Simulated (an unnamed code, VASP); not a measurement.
# CO2: VASP beside the unnamed code

```
CELL_PARAMETERS angstrom
6.05740 0.00000 0.00000
0.00000 6.05740 0.00000
0.00000 0.00000 6.83396
ATOMIC_POSITIONS crystal
C 0.00000 0.00000 0.00000
C 0.50000 0.00000 0.50000
C 0.50000 0.50000 0.00000
C 0.00000 0.50000 0.50000
O 0.11148 0.11148 0.11148
O 0.38852 0.88852 0.61148
O 0.61148 0.38852 0.88852
O 0.88852 0.61148 0.38852
O 0.88852 0.88852 0.88852
O 0.61148 0.11148 0.38852
O 0.38852 0.61148 0.11148
O 0.11148 0.38852 0.61148
```

Alike in both runs: task single point; functional PBE; k mesh 4 × 4 × 4; occupations gaussian, width 0.05 eV; no spin polarisation.

|  | VASP | unnamed code |
| --- | --- | --- |
| version | VASP 6.6.1 | unnamed code |
| potentials or method | VASP PAW PBE potentials, release 64 (C, O) | scalar-relativistic, plane waves, PAW |
| plane-wave cutoff (eV) | 520 | 520 |
| valence electrons in the cell | 64 | 64 |

```tsv
	VASP	unnamed code	unnamed code less VASP
gap on the k mesh at the Fermi level (eV)	6.15	6.17	+0.020
least direct gap on the mesh (eV)	6.15	6.17	+0.020
pressure (GPa)	-8.5	-9.3	-0.76
traceless stress, the component that is largest in VASP (GPa)	-1.54	-1.69	-0.149
rms of the force components (eV/Å)	1.873	2.083	+0.2106
```

Atom by atom the forces differ by 0.211 eV/Å (rms over components). With one functional, cell and mesh, what is left measures potentials, basis and numerics.

Noted on VASP's run: the standard files for N, O and F lose accuracy on very short bonds.

Time and hardware:

|  | VASP | unnamed code |
| --- | --- | --- |
| wall time | not given | 4.6 s |
| run on | 1 core | 2 threads |
| processor | Intel Xeon 6975P-C (Granite Rapids) | Intel Xeon 6975P-C (Granite Rapids) |
| launch command | `mpirun -np 1 vasp_std > vasp.out` | `dft run input.yaml --threads 2 --pin off --max-ram 4096MiB --backend cpu --events-out ev --progress --plain --runs-dir out` |

Each time is that of a single run on a shared host, so it is rough. A run may also have computed things that aren't shown. The unnamed code was a development build. These times show the scale of the cost.
